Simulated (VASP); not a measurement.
# P (P4/mmm) in VASP: a series of runs

Runs on P. Level: PBE. Tasks: single point, relaxation of cell and atoms.

Program: VASP 6.6.1. These are calculated values, not measurements. Logs are shortened: lines on timing, memory, paths and dates and some standing lists are left out, and cuts for length are marked.

## (1) The cell of the first run

The structure is tetragonal, space group P4/mmm (No. 123). The conventional cell has a = 3.565 Å, b = 3.565 Å, c = 3.880 Å, α = 90.00°, β = 90.00°, γ = 90.00°. P (site symmetry mmm) has 8 P at 2.52 to 2.63 Å within 3.3 Å. P (site symmetry 4/mmm) has 12 P at 2.63 to 3.57 Å within 3.6 Å.

The cell was generated, and may not be a known phase.

## (2) Single point, PBE

File INCAR:

```
SYSTEM = P
PREC = Accurate
ENCUT = 520
EDIFF = 1E-7
ISMEAR = 0
SIGMA = 0.1
LREAL = .False.
LASPH = .True.
NELM = 60
ALGO = Normal
ISIF = 2
LWAVE = .False.
LCHARG = .False.
GGA = PE
NBANDS = 14
```

File KPOINTS:

```
regular mesh
0
Gamma
  6 6 4
  0 0 0
```

File POSCAR:

```
P
1.0
    3.5652678213      0.0000000000      0.0000000000
    0.0000000000      3.5652678213      0.0000000000
    0.0000000000      0.0000000000      3.8803104128
P
3
Direct
    0.0000000000      0.5000000000      0.5000000000
    0.5000000000      0.0000000000      0.5000000000
    0.5000000000      0.5000000000      0.0000000000
```

Potentials or basis: VASP PAW PBE potentials, release 64 (P).

On the command line:

```sh
> cat potpaw_PBE.64/P/POTCAR > POTCAR
> mpirun -np 1 vasp_std > vasp.out
```

OUTCAR:

```text
SYSTEM = P
   PREC = Accurate
   ENCUT = 520
   EDIFF = 1E-7
   ISMEAR = 0
   LREAL = .False.
   LASPH = .True.
   NELM = 60
   ISIF = 2
   GGA = PE

 ion  position               nearest neighbor table
   1  0.000  0.500  0.500-   2 2.52   2 2.52   2 2.52   2 2.52   3 2.63   3 2.63   3 2.63   3 2.63

   2  0.500  0.000  0.500-   1 2.52   1 2.52   1 2.52   1 2.52   3 2.63   3 2.63   3 2.63   3 2.63

   3  0.500  0.500  0.000-   1 2.63   2 2.63   1 2.63   2 2.63   2 2.63   2 2.63   1 2.63   1 2.63

  LATTYP: Found a simple tetragonal cell.
 ALAT       =     3.5652678213
 C/A-ratio  =     1.0883643550

  Lattice vectors:

 A1 = (   3.5652678213,   0.0000000000,   0.0000000000)
 A2 = (   0.0000000000,   3.5652678213,   0.0000000000)
 A3 = (   0.0000000000,   0.0000000000,   3.8803104128)

Analysis of symmetry for initial positions (statically):
=====================================================================
 Subroutine PRICEL returns:
 Original cell was already a primitive cell.

 Routine SETGRP: Setting up the symmetry group for a
 simple tetragonal supercell.

 Subroutine GETGRP returns: Found 16 space group operations
 (whereof 16 operations were pure point group operations)
 out of a pool of 16 trial point group operations.

The static configuration has the point symmetry D_4h.

Analysis of symmetry for dynamics (positions and initial velocities):
=====================================================================
 Subroutine PRICEL returns:
 Original cell was already a primitive cell.

 Routine SETGRP: Setting up the symmetry group for a
 simple tetragonal supercell.

 Subroutine GETGRP returns: Found 16 space group operations
 (whereof 16 operations were pure point group operations)
 out of a pool of 16 trial point group operations.

The dynamic configuration has the point symmetry D_4h.

 Subroutine INISYM returns: Found 16 space group operations
 (whereof 16 operations are pure point group operations),
 and found     1 'primitive' translations

----------------------------------------------------------------------------------------

                                     Primitive cell

  volume of cell :      49.3231

  direct lattice vectors                    reciprocal lattice vectors
     3.565267821  0.000000000  0.000000000     0.280483837  0.000000000  0.000000000
     0.000000000  3.565267821  0.000000000     0.000000000  0.280483837  0.000000000
     0.000000000  0.000000000  3.880310413     0.000000000  0.000000000  0.257711341

  length of vectors
     3.565267821  3.565267821  3.880310413     0.280483837  0.280483837  0.257711341

  position of ions in fractional coordinates (direct lattice)
     0.000000000  0.500000000  0.500000000
     0.500000000  0.000000000  0.500000000
     0.500000000  0.500000000  0.000000000

  ion indices of the primitive-cell ions
   primitive index   ion index
                 1           1
                 2           2
                 3           3

----------------------------------------------------------------------------------------

 KPOINTS: regular mesh

Automatic generation of k-mesh.
 Grid dimensions read from file:
 generate k-points for:    6    6    4

 Generating k-lattice:

  Cartesian coordinates                     Fractional coordinates (reciprocal lattice)
     0.046747306  0.000000000  0.000000000     0.166666667  0.000000000  0.000000000
     0.000000000  0.046747306  0.000000000     0.000000000  0.166666667  0.000000000
     0.000000000  0.000000000  0.064427835     0.000000000  0.000000000  0.250000000

  Length of vectors
     0.046747306  0.046747306  0.064427835

  Shift w.r.t. Gamma in fractional coordinates (k-lattice)
     0.000000000  0.000000000  0.000000000

 Subroutine IBZKPT returns following result:
 ===========================================

 Found     30 irreducible k-points:

 Following reciprocal coordinates:
            Coordinates               Weight
  0.000000  0.000000  0.000000      1.000000
  0.166667  0.000000  0.000000      4.000000
  0.333333  0.000000  0.000000      4.000000
  0.500000  0.000000  0.000000      2.000000
  0.166667  0.166667  0.000000      4.000000
  0.333333  0.166667  0.000000      8.000000
[... 16 lines left out ...]
  0.333333  0.000000  0.500000      4.000000
  0.500000  0.000000  0.500000      2.000000
 [... further k-points ...]
   k-points           NKPTS =     30   k-points in BZ     NKDIM =     30   number of bands    NBANDS=     14
   number of dos      NEDOS =    301   number of ions     NIONS =      3
   total plane-waves  NPLWV =  23520
   dimension x,y,z NGX =    28 NGY =   28 NGZ =   30
   dimension x,y,z NGXF=    56 NGYF=   56 NGZF=   60
   ions per type =               3
   NGX,Y,Z   is equivalent  to a cutoff of  13.06, 13.06, 12.85 a.u.
   NGXF,Y,Z  is equivalent  to a cutoff of  26.11, 26.11, 25.71 a.u.
 SYSTEM =  P
   PREC   = accura    normal or accurate (medium, high low for compatibility)
   ISTART =      0    job   : 0-new  1-cont  2-samecut
   ICHARG =      2    charge: 1-file 2-atom 10-const
   ISPIN  =      1    spin polarized calculation?
   LNONCOLLINEAR =      F non collinear calculations
   LSORBIT =      F    spin-orbit coupling
   LASPH  =      T    aspherical Exc in radial PAW
   ENCUT  =  520.0 eV  38.22 Ry    6.18 a.u.   6.63  6.63  7.21*2*pi/ulx,y,z
   NELM   =     60;   NELMIN=  2; NELMDL= -5     # of ELM steps
   EDIFF  = 0.1E-06   stopping-criterion for ELM
   LREAL  =      F    real-space projection
   EDIFFG = 0.1E-05   stopping-criterion for IOM
   NSW    =      0    number of steps for IOM
   IBRION =     -1    ionic relax: 0-MD 1-quasi-New 2-CG
   NFREE  =      0    steps in history (QN), initial steepest desc. (CG)
   ISIF   =      2    stress and relaxation
   ISYM   =      2    0-nonsym 1-usesym 2-fastsym
   POTIM  = 0.5000    time-step for ionic-motion
   TEBEG  =    0.0;   TEEND  =   0.0 temperature during run
   PSTRESS=    0.0 pullay stress
   NELECT =      15.0000    total number of electrons
   NUPDOWN=      -1.0000    fix difference up-down
   EMIN   =  10.00;   EMAX   =-10.00  energy-range for DOS
   EFERMI =   0.00;   METHOD = LEGACY
   ISMEAR =     0;   SIGMA  =   0.10  broadening in eV -4-tet -1-fermi 0-gaus
   EFERMI_NEDOS =   21; number of points for ismear=-14 and -15
   IALGO  =     38    algorithm
   IMIX   =      4    mixing-type and parameters
     AMIX     =   0.40;   BMIX     =  1.00
     AMIX_MAG =   1.60;   BMIX_MAG =  1.00
  volume/ion in A,a.u.               =      16.44       110.95
  Fermi-wavevector in a.u.,A,eV,Ry     =   1.100918  2.080433 16.490540  1.212021
  Thomas-Fermi vector in A             =   2.237337
   LORBIT       =      0    0 simple, 1 ext, 2 COOP (PROOUT), +10 PAW based schemes
   GGA     = PE    functional components
   LHFCALC =     F    Hartree Fock is set to
   AEXX    =    0.0000 exact exchange contribution
   IVDW    =     0    specifies the selected vdW correction
   LEPSILON=     F    determine dielectric tensor
   LRPA    =     F    only Hartree local field effects (RPA)
 non-spin polarized calculation
 Gauss-broadening in eV      SIGMA  =   0.10
  energy-cutoff  :      520.00
  volume of cell :       49.32
 maximum number of plane-waves:      1342
 NGX is ok and might be reduce to    28

 number of electron      14.9999999 magnetization

 Free energy of the ion-electron system (eV)
  ---------------------------------------------------
  ext. energy  EPLUGINS =         0.00000000
  ---------------------------------------------------
  free energy    TOTEN  =       -14.34912542 eV

  energy without entropy =      -14.34601779  energy(sigma->0) =      -14.34757161

 E-fermi :   8.2059     XC(G=0): -10.6428

 val. band max:        8.1702851381   @ k =   0.5000   0.3333   0.0000
 cond. band min:       8.2502427179   @ k =   0.3333   0.3333   0.0000
 fundamental gap:      0.0799575798
 Fermi energy:         8.2058867222

 k-point     1 :       0.0000    0.0000    0.0000
  band No.  band energies     occupation
      1      -7.8304      2.00000
      2       0.6842      2.00000
      3       1.8954      2.00000
      4       2.0307      2.00000
      5       2.8372      2.00000
      6       2.8372      2.00000
      7       8.8349      0.00000
      8      10.1147      0.00000
      9      10.1147      0.00000
     10      10.1477      0.00000
     11      13.4222      0.00000
     12      13.7535      0.00000
     13      13.7535      0.00000
     14      14.2018      0.00000

 k-point     2 :       0.1667    0.0000    0.0000
  band No.  band energies     occupation
      1      -7.5475      2.00000
      2      -0.4915      2.00000
      3       1.1672      2.00000
      4       2.1497      2.00000
      5       3.0976      2.00000
      6       4.7000      2.00000
      7       9.0269      0.00000
      8       9.0424      0.00000
      9       9.4747      0.00000
     10      10.0036      0.00000
     11      12.1453      0.00000
     12      12.4040      0.00000
     13      12.4867      0.00000
     14      14.4422      0.00000

 k-point     3 :       0.3333    0.0000    0.0000
  band No.  band energies     occupation
      1      -6.7423      2.00000
      2      -2.7935      2.00000
      3       1.5802      2.00000
      4       2.8457      2.00000
      5       3.8251      2.00000
      6       6.3080      2.00000
      7       7.0533      2.00000
      8       7.3708      2.00000
      9       7.7103      2.00000
     10      10.2703      0.00000
     11      11.8074      0.00000
     12      12.3991      0.00000
     13      13.3537      0.00000
     14      15.0623      0.00000

 k-point     4 :       0.5000    0.0000    0.0000
  band No.  band energies     occupation
      1      -5.9463      2.00000
      2      -4.1220      2.00000
      3       1.8771      2.00000
      4       3.4362      2.00000
      5       4.4888      2.00000
      6       5.9660      2.00000
      7       6.5831      2.00000
      8       6.6064      2.00000
      9       7.3963      2.00000
     10       8.9269      0.00000
     11      11.8564      0.00000
     12      12.5110      0.00000
     13      15.5111      0.00000
     14      17.1963      0.00000

 k-point     5 :       0.1667    0.1667    0.0000
  band No.  band energies     occupation
      1      -7.2647      2.00000
      2      -0.5224      2.00000
      3      -0.0323      2.00000
      4       2.4059      2.00000
      5       3.0039      2.00000
      6       6.3850      2.00000
      7       7.4340      2.00000
      8       8.7158      0.00000
      9       9.5159      0.00000
     10      10.6592      0.00000
     11      10.8303      0.00000
[... 276 lines left out ...]
 k-point    22 :       0.1667    0.0000    0.5000
  band No.  band energies     occupation
      1      -6.2664      2.00000
      2      -3.8422      2.00000
      3       0.6120      2.00000
      4       4.1000      2.00000
      5       4.6484      2.00000
      6       4.9494      2.00000
      7       7.0863      2.00000
      8       8.3662      0.02334
      9       8.7676      0.00000
     10      10.7138      0.00000
     11      10.9789      0.00000
     12      12.0113      0.00000
     13      14.9084      0.00000
     14      15.7202      0.00000

 k-point    23 :       0.3333    0.0000    0.5000
  band No.  band energies     occupation
      1      -5.3925      2.00000
      2      -3.3173      2.00000
      3      -1.7956      2.00000
      4       2.5238      2.00000
      5       4.9368      2.00000
      6       5.9539      2.00000
      7       7.3965      2.00000
      8       8.5162      0.00001
      9       8.7155      0.00000
     10       9.6568      0.00000
     11      11.8562      0.00000
     12      13.1097      0.00000
     13      15.6930      0.00000
     14      16.0569      0.00000

 k-point    24 :       0.5000    0.0000    0.5000
  band No.  band energies     occupation
      1      -4.2951      2.00000
      2      -3.4296      2.00000
      3      -2.9653      2.00000
      4       1.6239      2.00000
      5       5.9553      2.00000
      6       6.6719      2.00000
      7       6.9405      2.00000
      8       7.5744      2.00000
      9       8.6778      0.00000
     10       8.9014      0.00000
     11      12.8986      0.00000
     12      14.2532      0.00000
     13      14.9725      0.00000
     14      15.8333      0.00000

 [... further k-points ...]
[... 5 lines left out ...]
  --------------------------------------------------------------------------------------
  -------------------------------------------------------------------------------------
  Total       -0.0619361     -0.0619361      0.0115009      0.0000000      0.0000000      0.0000000
  in kB       -2.0118867     -2.0118867      0.3735863      0.0000000      0.0000000      0.0000000
  external PRESSURE =      -1.2167290 kB  Pullay stress =       0.0000000 kB

 VOLUME and BASIS-vectors are now :
 -----------------------------------------------------------------------------
  energy-cutoff  :      520.00
  volume of cell :       49.32
      direct lattice vectors                 reciprocal lattice vectors
     3.565267821  0.000000000  0.000000000     0.280483837  0.000000000  0.000000000
     0.000000000  3.565267821  0.000000000     0.000000000  0.280483837  0.000000000
     0.000000000  0.000000000  3.880310413     0.000000000  0.000000000  0.257711341

 POSITION                                       TOTAL-FORCE (eV/Angst)
 -----------------------------------------------------------------------------------
      0.00000      1.78263      1.94016         0.000000      0.000000      0.000000
      1.78263      0.00000      1.94016         0.000000      0.000000      0.000000
      1.78263      1.78263      0.00000         0.000000      0.000000      0.000000
 -----------------------------------------------------------------------------------
    total drift:                               -0.000000      0.000000      0.000000

  FREE ENERGIE OF THE ION-ELECTRON SYSTEM (eV)
  ---------------------------------------------------
  free  energy   TOTEN  =       -14.3491254200 eV

  energy  without entropy=      -14.3460177936  energy(sigma->0) =      -14.34757161
```

It took 25 s on 1 thread of Intel Xeon 8259CL, shared host; peak memory 0.15 GiB.

Results:

* Free energy: -14.3491 eV
* Pressure: -0.1 GPa
* Band gap on the k mesh: zero (an odd number of electrons rules out a gap without spin polarisation)

Levels at points of the mesh, in eV from the Fermi level:
| k point | band 3 | band 4 | band 5 | band 6 | band 7 | band 8 | band 9 | band 10 | band 11 | band 12 |
| --- | --- | --- | --- | --- | --- | --- | --- | --- | --- | --- |
| (0.00, 0.00, 0.00) | -6.31 | -6.18 | -5.37 | -5.37 | 0.63 | 1.91 | 1.91 | 1.94 | 5.22 | 5.55 |
| (0.50, 0.00, 0.00) | -6.33 | -4.77 | -3.72 | -2.24 | -1.62 | -1.60 | -0.81 | 0.72 | 3.65 | 4.31 |
| (0.50, 0.50, 0.00) | -11.12 | -7.07 | -3.13 | -2.69 | -1.55 | -1.55 | -0.34 | -0.34 | 5.48 | 6.40 |
| (0.00, 0.00, 0.50) | -5.57 | -4.39 | -4.39 | -1.26 | -1.26 | -0.84 | -0.55 | 0.60 | 4.89 | 4.89 |
| (0.50, 0.00, 0.50) | -11.17 | -6.58 | -2.25 | -1.53 | -1.27 | -0.63 | 0.47 | 0.70 | 4.69 | 6.05 |
| (0.50, 0.50, 0.50) | -10.01 | -9.15 | -6.66 | -5.84 | -5.84 | 1.15 | 5.18 | 6.36 | 6.36 | 7.27 |

Caveat: the k points lie up to 0.40 Å⁻¹ apart, too coarse for converged energies and pressures of a metal; an odd number of electrons without spin polarisation forces a metal; a magnetic or distorted state may lie lower.

## (3) Single point, PBE

This run uses another cell than the first one, of 21.37 Å³/atom.

File INCAR:

```
SYSTEM = P
PREC = Accurate
ENCUT = 520
EDIFF = 1E-6
ISMEAR = 0
SIGMA = 0.1
LREAL = .False.
LASPH = .True.
NELM = 60
ALGO = Normal
ISIF = 2
LWAVE = .False.
LCHARG = .True.
GGA = PE
LELF = .True.
LVHAR = .True.
NBANDS = 14
```

File KPOINTS:

```
Automatic mesh
0
Gamma
  6 6 4
  0 0 0
```

File POSCAR:

```
P
1.0
    3.4114973400      0.0000000000      0.0000000000
    0.0000000000      3.4114973400      0.0000000000
    0.0000000000      0.0000000000      5.5081239000
P
3
Direct
    0.0000000000      0.5000000000      0.5000000000
    0.5000000000      0.0000000000      0.5000000000
    0.5000000000      0.5000000000      0.0000000000
```

Potentials or basis: VASP PAW PBE potentials, release 64 (P).

On the command line:

```sh
> cat potpaw_PBE.64/P/POTCAR > POTCAR
> mpirun -np 1 vasp_std > vasp.out
```

It took 48 s on 1 thread of Intel Xeon 8259CL, shared host; peak memory 0.17 GiB.

The run converged. Its results:

```yaml
Free_energy: -13.1553 eV
Pressure: -10.6 GPa
Band_gap_on_the_k_mesh: zero (an odd number of electrons rules out a gap without spin polarisation)
```

Stress tensor (GPa, compression positive):
```
 -8.51   0.00   0.00
  0.00  -8.51   0.00
  0.00   0.00 -14.71
```

Levels at points of the mesh, in eV from the Fermi level:
```tsv
k point	band 5	band 6	band 7	band 8	band 9	band 10
(0.00, 0.00, 0.00)	-3.59	-3.59	1.34	1.34	2.05	2.60
(0.50, 0.00, 0.00)	-2.64	-2.06	-0.91	-0.67	1.44	1.69
(0.50, 0.50, 0.00)	-6.30	-1.70	-1.70	-1.19	-0.88	-0.88
(0.00, 0.00, 0.50)	-3.53	-3.16	-1.38	0.98	0.98	2.51
(0.50, 0.00, 0.50)	-0.88	-0.76	-0.65	-0.41	0.62	1.58
(0.50, 0.50, 0.50)	-6.86	-3.02	-3.02	0.67	1.43	1.43
```

Caveat: the stress differs along the axes, from -15 to -9 GPa; an odd number of electrons without spin polarisation forces a metal; a magnetic or distorted state may lie lower.

[end of part 1 of 2]

The gap in the log of VASP goes by the Fermi energy; the results here count the filled bands.